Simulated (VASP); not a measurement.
# Cs8HCl8 (a cell with a defect) in VASP: single point with PBE

Aim: the single point of Cs8HCl8 (a cell with a defect) with PBE.

Program: VASP 6.6.1. These are calculated values, not measurements. Logs are shortened: lines on timing, memory, paths and dates and some standing lists are left out, and cuts for length are marked.

**1. The cell of the first run**

The cell holds a defect, 17 atoms: a = 8.406 Å, b = 9.398 Å, c = 9.398 Å, α = 78.46°, β = 63.43°, γ = 63.43°.

**2. Single point, PBE, collinear spin**

The input, INCAR:

```
SYSTEM = Cs8HCl8
ALGO = Normal
EDIFF = 1E-6
ENCUT = 400
GGA = PE
GGA_COMPAT = .False.
ISIF = 2
ISMEAR = 0
ISPIN = 2
LASPH = .True.
LCHARG = .False.
LORBIT = 11
LREAL = .False.
LWAVE = .False.
MAGMOM = 0 0 0 0 0 0 0 0 0 0 0 0 0 0 0 0.14 0.59
NBANDS = 82
NELM = 200
PREC = Accurate
SIGMA = 0.02
```

The input, KPOINTS:

```
k-points
0
Gamma
  2 2 2
  0 0 0
```

The input, POSCAR:

```
Cs8HCl8
1.0
    0.0000000000     -8.4058580770      0.0000000000
    0.0000000000     -4.2029290385     -8.4058580770
    8.4058580770     -4.2029290385      0.0000000000
Cs Cl H
8 8 1
Direct
    0.4971360403      0.0009601637      0.0006558521
    1.0026746732      0.0011791777      0.0010985196
    0.2534250496      0.4986644982      0.0011248108
    0.7479757501      0.4988041627      0.0006955863
    0.2501964084      0.0026375653      0.4985927625
    0.5027854338      0.4973698059      0.4985958556
    0.7464224880      0.0028851308      0.4993195176
   -0.0007538790      0.4971195042      0.4993441433
    0.5006328279      0.2500230174      0.2478936690
    0.0005941690      0.2499058372      0.2479661185
    0.2529020810      0.7499723338      0.2444720076
    0.7367882545      0.7500550143      0.2759008038
    0.2479491660      0.2518218819      0.7520935926
    0.4963809717      0.7499769735      0.7560613017
    0.7498035825      0.2481412345      0.7521717524
    0.0166122838      0.7500667918      0.7149606792
   -0.1133342951      0.7500820193     -0.0261097675
```

Potentials or basis: VASP PAW PBE potentials, release 64 (Cs_sv, Cl, H).

Started as:

```
$ cat potpaw_PBE.64/Cs_sv/POTCAR potpaw_PBE.64/Cl/POTCAR potpaw_PBE.64/H/POTCAR > POTCAR
$ mpirun -np 1 vasp_std > vasp.out
```

OUTCAR:

```text
SYSTEM = Cs8HCl8
   EDIFF = 1E-6
   ENCUT = 400
   GGA = PE
   ISIF = 2
   ISMEAR = 0
   ISPIN = 2
   LASPH = .True.
   LORBIT = 11
   LREAL = .False.
   NELM = 200
   PREC = Accurate

 ion  position               nearest neighbor table
   1  0.497  0.001  0.001-
   2  0.003  0.001  0.001-
   3  0.253  0.499  0.001-
   4  0.748  0.499  0.001-
   5  0.250  0.003  0.499-
   6  0.503  0.497  0.499-
[... 9 lines left out ...]
  16  0.017  0.750  0.715-
  17  0.887  0.750  0.974-

  LATTYP: Found a body centered tetragonal cell.
 ALAT       =    11.8876784959
 C/A-ratio  =     0.7071067812

  Lattice vectors:

 A1 = (   0.0000000000,   4.2029290385,  -8.4058580770)
 A2 = (   0.0000000000,   4.2029290385,   8.4058580770)
 A3 = (   8.4058580770,  -4.2029290385,   0.0000000000)

Analysis of symmetry for initial positions (statically):
=====================================================================
 Subroutine PRICEL returns:
 Original cell was already a primitive cell.

 Routine SETGRP: Setting up the symmetry group for a
 body centered tetragonal supercell.

 Subroutine GETGRP returns: Found  1 space group operations
 (whereof  1 operations were pure point group operations)
 out of a pool of 16 trial point group operations.

The static configuration has the point symmetry C_1 .

Analysis of symmetry for dynamics (positions and initial velocities):
=====================================================================
 Subroutine PRICEL returns:
 Original cell was already a primitive cell.

 Routine SETGRP: Setting up the symmetry group for a
 body centered tetragonal supercell.

 Subroutine GETGRP returns: Found  1 space group operations
 (whereof  1 operations were pure point group operations)
 out of a pool of 16 trial point group operations.

The dynamic configuration has the point symmetry C_1 .

Analysis of structural, dynamic, and magnetic symmetry:
=====================================================================
 Subroutine PRICEL returns:
 Original cell was already a primitive cell.

 Routine SETGRP: Setting up the symmetry group for a
 body centered tetragonal supercell.

 Subroutine GETGRP returns: Found  1 space group operations
 (whereof  1 operations were pure point group operations)
 out of a pool of 16 trial point group operations.

The overall configuration has the point symmetry C_1 .

 Subroutine INISYM returns: Found  1 space group operations
 (whereof  1 operations are pure point group operations),
 and found     1 'primitive' translations

----------------------------------------------------------------------------------------

                                     Primitive cell

  volume of cell :     593.9449

  direct lattice vectors                    reciprocal lattice vectors
     0.000000000 -8.405858077  0.000000000    -0.059482327 -0.118964654  0.059482327
     0.000000000 -4.202929038 -8.405858077     0.000000000  0.000000000 -0.118964654
     8.405858077 -4.202929038  0.000000000     0.118964654  0.000000000  0.000000000

  length of vectors
     8.405858077  9.398035035  9.398035035     0.145701350  0.118964654  0.118964654

  position of ions in fractional coordinates (direct lattice)
     0.497136040  0.000960164  0.000655852
     0.002674673  0.001179178  0.001098520
     0.253425050  0.498664498  0.001124811
     0.747975750  0.498804163  0.000695586
     0.250196408  0.002637565  0.498592763
     0.502785434  0.497369806  0.498595856
[... 9 lines left out ...]
     0.016612284  0.750066792  0.714960679
     0.886665705  0.750082019  0.973890232

  ion indices of the primitive-cell ions
   primitive index   ion index
                 1           1
                 2           2
                 3           3
                 4           4
                 5           5
                 6           6
[... 9 lines left out ...]
                16          16
                17          17

----------------------------------------------------------------------------------------

 KPOINTS: k-points

Automatic generation of k-mesh.
 Grid dimensions read from file:
 generate k-points for:    2    2    2

 Generating k-lattice:

  Cartesian coordinates                     Fractional coordinates (reciprocal lattice)
    -0.029741164 -0.059482327  0.029741164     0.500000000  0.000000000  0.000000000
     0.000000000  0.000000000 -0.059482327     0.000000000  0.500000000  0.000000000
     0.059482327  0.000000000  0.000000000     0.000000000  0.000000000  0.500000000

  Length of vectors
     0.072850675  0.059482327  0.059482327

  Shift w.r.t. Gamma in fractional coordinates (k-lattice)
     0.000000000  0.000000000  0.000000000

 Subroutine IBZKPT returns following result:
 ===========================================

 Found      8 irreducible k-points:

 Following reciprocal coordinates:
            Coordinates               Weight
  0.000000  0.000000  0.000000      1.000000
  0.500000  0.000000  0.000000      1.000000
  0.500000  0.500000  0.000000      1.000000
  0.500000  0.500000  0.500000      1.000000
  0.500000  0.000000  0.500000      1.000000
  0.000000  0.500000  0.000000      1.000000
  0.000000  0.000000  0.500000      1.000000
  0.000000  0.500000  0.500000      1.000000
   k-points           NKPTS =      8   k-points in BZ     NKDIM =      8   number of bands    NBANDS=     82
   number of dos      NEDOS =    301   number of ions     NIONS =     17
   total plane-waves  NPLWV = 229376
   dimension x,y,z NGX =    56 NGY =   64 NGZ =   64
   dimension x,y,z NGXF=   112 NGYF=  128 NGZF=  128
   ions per type =               8   8   1
   NGX,Y,Z   is equivalent  to a cutoff of  11.08, 11.32, 11.32 a.u.
   NGXF,Y,Z  is equivalent  to a cutoff of  22.15, 22.64, 22.64 a.u.
 SYSTEM =  Cs8HCl8
   PREC   = accura    normal or accurate (medium, high low for compatibility)
   ISTART =      0    job   : 0-new  1-cont  2-samecut
   ICHARG =      2    charge: 1-file 2-atom 10-const
   ISPIN  =      2    spin polarized calculation?
   LNONCOLLINEAR =      F non collinear calculations
   LSORBIT =      F    spin-orbit coupling
   LASPH  =      T    aspherical Exc in radial PAW
   ENCUT  =  400.0 eV  29.40 Ry    5.42 a.u.  13.71 15.33 15.33*2*pi/ulx,y,z
   NELM   =    200;   NELMIN=  2; NELMDL= -5     # of ELM steps
   EDIFF  = 0.1E-05   stopping-criterion for ELM
   LREAL  =      F    real-space projection
   EDIFFG = 0.1E-04   stopping-criterion for IOM
   NSW    =      0    number of steps for IOM
   IBRION =     -1    ionic relax: 0-MD 1-quasi-New 2-CG
   NFREE  =      0    steps in history (QN), initial steepest desc. (CG)
   ISIF   =      2    stress and relaxation
   ISYM   =      2    0-nonsym 1-usesym 2-fastsym
   POTIM  = 0.5000    time-step for ionic-motion
   TEBEG  =    0.0;   TEEND  =   0.0 temperature during run
   PSTRESS=    0.0 pullay stress
   NELECT =     129.0000    total number of electrons
   NUPDOWN=      -1.0000    fix difference up-down
   EMIN   =  10.00;   EMAX   =-10.00  energy-range for DOS
   EFERMI =   0.00;   METHOD = LEGACY
   ISMEAR =     0;   SIGMA  =   0.02  broadening in eV -4-tet -1-fermi 0-gaus
   EFERMI_NEDOS =   21; number of points for ismear=-14 and -15
   IALGO  =     38    algorithm
   IMIX   =      4    mixing-type and parameters
     AMIX     =   0.40;   BMIX     =  1.00
     AMIX_MAG =   1.60;   BMIX_MAG =  1.00
  volume/ion in A,a.u.               =      34.94       235.77
  Fermi-wavevector in a.u.,A,eV,Ry     =   0.984062  1.859608 13.175596  0.968379
  Thomas-Fermi vector in A             =   2.115267
   LORBIT       =     11    0 simple, 1 ext, 2 COOP (PROOUT), +10 PAW based schemes
   GGA     = PE    functional components
   LHFCALC =     F    Hartree Fock is set to
   AEXX    =    0.0000 exact exchange contribution
   IVDW    =     0    specifies the selected vdW correction
   LEPSILON=     F    determine dielectric tensor
   LRPA    =     F    only Hartree local field effects (RPA)
 spin polarized calculation
 Gauss-broadening in eV      SIGMA  =   0.02
  energy-cutoff  :      400.00
  volume of cell :      593.94
 maximum number of plane-waves:     10821
 NGX is ok and might be reduce to    56

 number of electron     128.9999987 magnetization       0.9999422

 Free energy of the ion-electron system (eV)
  ---------------------------------------------------
  ext. energy  EPLUGINS =         0.00000000
  ---------------------------------------------------
  free energy    TOTEN  =       -53.27904164 eV

  energy without entropy =      -53.27904164  energy(sigma->0) =      -53.27904164

 E-fermi :   1.1476     XC(G=0):  -8.0424

 val. band max:        1.0056228496   @ k =   0.5000   0.0000   0.5000
 cond. band min:       2.7299979428   @ k =   0.0000   0.0000   0.0000
 fundamental gap:      1.7243750932
 Fermi energy:         1.1475897530

 spin component 1

 k-point     1 :       0.0000    0.0000    0.0000
  band No.  band energies     occupation
      1     -20.0351      1.00000
      2     -19.9709      1.00000
      3     -19.9466      1.00000
      4     -19.9340      1.00000
      5     -19.9314      1.00000
      6     -19.8881      1.00000
[... 68 lines left out ...]
     75       6.4639      0.00000
     76       6.6764      0.00000
[... 551 lines left out ...]
     75       6.1374      0.00000
     76       6.1382      0.00000
 Fermi energy:         1.1475897530

 spin component 2

 k-point     1 :       0.0000    0.0000    0.0000
  band No.  band energies     occupation
      1     -20.0304      1.00000
      2     -19.9667      1.00000
      3     -19.9449      1.00000
      4     -19.9294      1.00000
      5     -19.9267      1.00000
      6     -19.8866      1.00000
[... 68 lines left out ...]
     75       6.4777      0.00000
     76       6.7206      0.00000
[... 551 lines left out ...]
     75       6.1385      0.00000
     76       6.1453      0.00000
 [bands above 76 left out]

------------------------ aborting loop because EDIFF is reached ----------------------------------------

  FORCE on cell =-STRESS in cart. coord.  units (eV):
  Direction    XX          YY          ZZ          XY          YZ          ZX
  --------------------------------------------------------------------------------------
  -------------------------------------------------------------------------------------
  Total        2.0578997      0.9322407      0.9081913     -0.0036267     -0.0012425      0.0002147
  in kB        5.5512224      2.5147365      2.4498629     -0.0097830     -0.0033518      0.0005792
  external PRESSURE =       3.5052739 kB  Pullay stress =       0.0000000 kB

 VOLUME and BASIS-vectors are now :
 -----------------------------------------------------------------------------
  energy-cutoff  :      400.00
  volume of cell :      593.94
      direct lattice vectors                 reciprocal lattice vectors
     0.000000000 -8.405858077  0.000000000    -0.059482327 -0.118964654  0.059482327
     0.000000000 -4.202929038 -8.405858077     0.000000000  0.000000000 -0.118964654
     8.405858077 -4.202929038  0.000000000     0.118964654  0.000000000  0.000000000

 POSITION                                       TOTAL-FORCE (eV/Angst)
 -----------------------------------------------------------------------------------
      0.00551     -4.18565     -0.00807         0.003601      0.009659     -0.016159
      0.00923     -0.03206     -0.00991         0.000179      0.004794     -0.009877
      0.00945     -4.23083     -4.19170         0.000144      0.001064      0.009471
      0.00585     -8.38674     -4.19288         0.003221      0.010169      0.014600
      4.19110     -4.20975     -0.02217         0.000089     -0.000772     -0.007194
      4.19113     -8.41232     -4.18082         0.000157     -0.000999      0.006962
[... 9 lines left out ...]
      6.00986     -6.29705     -6.30496         0.020740     -0.002539      0.001006
      8.18638    -14.69892     -6.30508        -0.006492     -0.011475      0.000705
 -----------------------------------------------------------------------------------
    total drift:                                0.000056      0.000398     -0.000112

  FREE ENERGIE OF THE ION-ELECTRON SYSTEM (eV)
  ---------------------------------------------------
  free  energy   TOTEN  =       -53.2790416427 eV

  energy  without entropy=      -53.2790416427  energy(sigma->0) =      -53.27904164

 total charge

# of ion       s       p       d       tot
------------------------------------------
    1        1.843   4.709   0.028   6.579
    2        1.842   4.709   0.028   6.579
    3        1.842   4.709   0.028   6.579
    4        1.843   4.709   0.028   6.579
    5        1.843   4.711   0.028   6.581
    6        1.843   4.711   0.028   6.581
[... 9 lines left out ...]
   16        1.599   3.511   0.000   5.110
   17        0.423   0.004   0.000   0.427
--------------------------------------------------
tot         27.899  65.977   0.221  94.096

 magnetization (x)

# of ion       s       p       d       tot
------------------------------------------
    1        0.001   0.004   0.002   0.006
    2        0.001   0.003   0.002   0.006
    3        0.001   0.003   0.002   0.006
    4        0.001   0.004   0.002   0.006
    5        0.000   0.001   0.001   0.001
    6        0.000   0.001   0.001   0.001
[... 9 lines left out ...]
   16        0.011   0.124   0.000   0.136
   17        0.294   0.001   0.000   0.295
--------------------------------------------------
tot          0.315   0.211   0.010   0.535
```

It took 17 min on 1 thread of Oxide Virtual Turin-like, shared host; peak memory 0.84 GiB.

What came out:

```
Free energy                                           : -53.2790 eV
Pressure                                              : 0.4 GPa
Largest force                                         : 0.021 eV/Å
Band gap on the k mesh                                : 1.72 eV
Net moment                                            : 1.00 μB per cell
Site moments                                          : Cs +0.01, +0.00 (each value once); Cl +0.00, +0.07, +0.14 (each value once); H +0.29 μB
Valence electrons inside the program's atomic spheres : Cs 6.58; Cl 5.13, 5.12, 5.11 (each value once); H 0.43
```

Forces in eV/Å, atoms in the order of the input:
```
Cs   0.004  0.010 -0.016
Cs   0.000  0.005 -0.010
Cs   0.000  0.001  0.009
Cs   0.003  0.010  0.015
Cs   0.000 -0.001 -0.007
Cs   0.000 -0.001  0.007
Cs  -0.006 -0.001 -0.006
Cs  -0.006 -0.002  0.006
Cl   0.006 -0.001  0.000
Cl   0.006 -0.002 -0.001
Cl   0.004  0.001  0.000
Cl  -0.006 -0.002  0.001
Cl  -0.006 -0.001  0.000
Cl  -0.007 -0.002  0.001
Cl  -0.007  0.000  0.000
Cl   0.021 -0.003  0.001
H   -0.006 -0.011  0.001
```

Stress tensor (GPa, compression positive):
```
0.56 0.00 0.00
0.00 0.25 0.00
0.00 0.00 0.24
```

Levels at points of the mesh, in eV from the valence-band top:
Spin up:
```
           k point  band 62  band 63  band 64  band 65  band 66  band 67  band 68  band 69
(0.00, 0.00, 0.00)    -1.61    -1.60    -1.59    -0.06     3.55     3.84     4.17     4.22
(0.50, 0.00, 0.00)    -1.74    -1.73    -1.71     0.00     4.69     4.76     4.77     4.99
(0.50, 0.50, 0.00)    -1.74    -1.73    -1.71     0.00     4.69     4.76     4.77     4.99
(0.50, 0.50, 0.50)    -1.74    -1.73    -1.71     0.00     4.69     4.75     4.77     4.99
(0.50, 0.00, 0.50)    -1.74    -1.73    -1.71     0.00     4.69     4.75     4.77     4.99
(0.00, 0.50, 0.00)    -1.69    -1.69    -1.67    -0.01     4.18     4.35     4.44     4.57
(0.00, 0.00, 0.50)    -1.69    -1.69    -1.68     0.00     4.21     4.23     4.56     4.64
(0.00, 0.50, 0.50)    -1.69    -1.64    -1.62    -0.04     4.23     4.31     4.38     4.41
```
Spin down:
```
           k point  band 61  band 62  band 63  band 64  band 65  band 66  band 67  band 68
(0.00, 0.00, 0.00)    -1.66    -1.60    -1.59    -1.57     1.72     3.58     3.85     4.27
(0.50, 0.00, 0.00)    -1.76    -1.74    -1.72    -1.69     1.87     4.71     4.77     4.80
(0.50, 0.50, 0.00)    -1.76    -1.74    -1.72    -1.69     1.87     4.71     4.77     4.80
(0.50, 0.50, 0.50)    -1.76    -1.74    -1.72    -1.69     1.87     4.71     4.77     4.80
(0.50, 0.00, 0.50)    -1.76    -1.74    -1.72    -1.69     1.87     4.71     4.77     4.80
(0.00, 0.50, 0.00)    -1.69    -1.69    -1.67    -1.64     1.83     4.20     4.37     4.48
(0.00, 0.00, 0.50)    -1.69    -1.68    -1.67    -1.66     1.84     4.21     4.23     4.65
(0.00, 0.50, 0.50)    -1.69    -1.67    -1.63    -1.60     1.80     4.28     4.31     4.38
```

Caveat: the k points lie up to 0.46 Å⁻¹ apart; spin-orbit coupling is left out, which moves the levels of the heavy elements.
